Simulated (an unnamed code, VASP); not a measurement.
**One calculation of Sn, two programs**

```xyz
2
Lattice="0.0000 3.3289 3.3289 3.3289 0.0000 3.3289 3.3289 3.3289 0.0000" Properties=species:S:1:pos:R:3 pbc="T T T"
Sn    3.3289    3.3289    3.3289
Sn    4.9934    4.9934    4.9934
```

Alike in both runs: functional PBE; k mesh 9 × 9 × 9; occupations fermi-dirac, width 0.1 eV; no spin polarisation.

The unnamed code relaxed the structure, and its values are those at the end. VASP's run is a single point on that final structure, the one shown.

```csv
,VASP,unnamed code
version,VASP 6.6.1,unnamed code
potentials or method,"VASP PAW PBE potentials, release 64 (Sn_d)","plane waves (420 eV) with PAW, scalar-relativistic"
plane-wave cutoff (eV),520,420
valence electrons in the cell,28,28
```

|  | VASP | unnamed code | unnamed code less VASP |
| --- | --- | --- | --- |
| pressure (GPa) | 0.0 | 0.0 | +0.04 |
